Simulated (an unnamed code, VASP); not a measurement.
# Two plane-wave programs on TiO2

```xyz
12
Lattice="1.4862 -2.5742 0.0000 1.4862 -0.8581 -4.8693 9.6603 4.7193 -2.4346" Properties=species:S:1:pos:R:3 pbc="T T T"
Ti    8.4718    4.8912    0.0000
Ti    2.5270   -0.2572    0.0000
Ti    4.0132    2.3170    0.0000
Ti    6.9856    2.3170    0.0000
O     2.5270   -1.9733   -0.9678
O     4.0132    0.6009   -0.9678
O     6.9856    0.6009   -0.9678
O     8.4718    3.1751   -0.9678
O     2.5270   -1.9733   -3.9015
O     4.0132    0.6009   -3.9015
O     6.9856    0.6009   -3.9015
O     8.4718    3.1751   -3.9015
```

Alike in both runs: task single point; functional PBE; dispersion D3(BJ); k mesh 9 × 6 × 3; occupations gaussian, width 0.05 eV; no spin polarisation.

|  | VASP | unnamed code |
| --- | --- | --- |
| version | VASP 6.6.1 | unnamed code |
| potentials or method | VASP PAW PBE potentials, release 64 (Ti_sv, O) | scalar-relativistic, plane waves, PAW |
| plane-wave cutoff (eV) | 600 | 520 |
| valence electrons in the cell | 96 | 96 |

VASP gave:

```
gap on the k mesh at the Fermi level (eV)                     : 0.98
least direct gap on the mesh (eV)                             : 1.11
pressure (GPa)                                                : -3.8
traceless stress, the component that is largest in VASP (GPa) : -4.61
rms of the force components (eV/Å)                            : 1.177
```

Which values does the unnamed code return?

gap on the k mesh at the Fermi level (eV): 1.00; least direct gap on the mesh (eV): 1.13; pressure (GPa): -4.2; traceless stress, the component that is largest in VASP (GPa): -4.66; rms of the force components (eV/Å): 1.176.

Atom by atom the forces differ by 0.029 eV/Å (rms over components).

How long it took:

|  | VASP | unnamed code |
| --- | --- | --- |
| wall time | not given | 142 s |
| run on | 1 core | 2 threads |
| processor | Intel Xeon 6975P-C (Granite Rapids) | Arm Neoverse N1 |
| launch command | `mpirun -np 1 vasp_std > vasp.out` | `dft run input.yaml --threads 2 --pin off --max-ram 4096MiB --backend cpu --events-out ev --progress --plain --runs-dir out` |

Each time is that of a single run on a shared host, so it is rough. A time includes anything else that the run computed. The unnamed code was a development build.
